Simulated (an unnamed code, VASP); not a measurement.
Given: the input of a run of the unnamed code on P.

The input input.yaml:

```yaml
crystal:
  lattice:
    - [3.3269396191, 0.0, 0.0]
    - [0.0, 35.3157287368, 0.0]
    - [0.0, 0.0, 4.6930401832]
  atoms:
    - { symbol: P, position: [0.5, 0.97026143, 0.90784928] }
    - { symbol: P, position: [0.5, 0.02973857, 0.09215072] }
    - { symbol: P, position: [0.0, 0.02973857, 0.40784928] }
    - { symbol: P, position: [0.0, 0.97026143, 0.59215072] }
hamiltonian:
  xc: pbesol
  pseudopotentials: { kind: paw }
kpoints:
  mp_grid: { grid: [8, 1, 6] }
scf:
  occupations: { method: fermi_dirac, width: 0.05 }
output:
  forces: true
  stress: true
  eigenvalues: true
```

Potentials or basis: unnamed-code PAW.

Command:

```console
$ dft run input.yaml --threads 2 --pin off --max-ram 5632MiB --backend cpu --events-out ev --progress --plain --runs-dir out
```

Problem. Translate it to VASP 6.6.1. Potentials there: VASP PAW PBE potentials, release 64 (P).

Solution. As run (the cutoff follows the program's own potentials):

Contents of INCAR:

```
SYSTEM = P
PREC = Accurate
ENCUT = 520
EDIFF = 1E-6
ISMEAR = -1
SIGMA = 0.05
LREAL = .False.
LASPH = .True.
NELM = 100
ALGO = Normal
ISIF = 2
LWAVE = .False.
LCHARG = .False.
GGA = PS
NBANDS = 18
```

The input KPOINTS:

```
Automatic mesh
0
Gamma
  8 1 6
  0 0 0
```

Contents of POSCAR:

```
P
1.0
    3.3269396191      0.0000000000      0.0000000000
    0.0000000000     35.3157287368      0.0000000000
    0.0000000000      0.0000000000      4.6930401832
P
4
Direct
    0.5000000000      0.9702614300      0.9078492800
    0.5000000000      0.0297385700      0.0921507200
    0.0000000000      0.0297385700      0.4078492800
    0.0000000000      0.9702614300      0.5921507200
```

Potentials or basis: VASP PAW PBE potentials, release 64 (P).

Run with:

```console
$ cat potpaw_PBE.64/P/POTCAR > POTCAR
$ mpirun -np 1 vasp_std > vasp.out
```

Both were run:

|  | VASP | unnamed code | unnamed code less VASP |
| --- | --- | --- | --- |
| gap on the k mesh at the Fermi level (eV) | 0.92 | 0.90 | -0.016 |
| least direct gap on the mesh (eV) | 0.92 | 0.90 | -0.016 |
| rms of the force components (eV/Å) | 0.120 | 0.113 | -0.0067 |

VASP's potentials were made for PBE, not for PBEsol. Atom by atom the forces differ by 0.011 eV/Å (rms over components). The functional is the same, so the differences come from potentials, cutoffs and numerics.

Cost of the runs:

|  | unnamed code | VASP |
| --- | --- | --- |
| wall time | 8.9 s | not given |
| run on | 2 threads | 1 core |
| processor | Arm Neoverse N1 | Intel Xeon 6975P-C (Granite Rapids) |
| launch command | `dft run input.yaml --threads 2 --pin off --max-ram 5632MiB --backend cpu --events-out ev --progress --plain --runs-dir out` | `mpirun -np 1 vasp_std > vasp.out` |

Each run was timed once on a host shared with other jobs, which can slow it. A time includes anything else that the run computed. The unnamed code was a development build. These times show the scale of the cost.
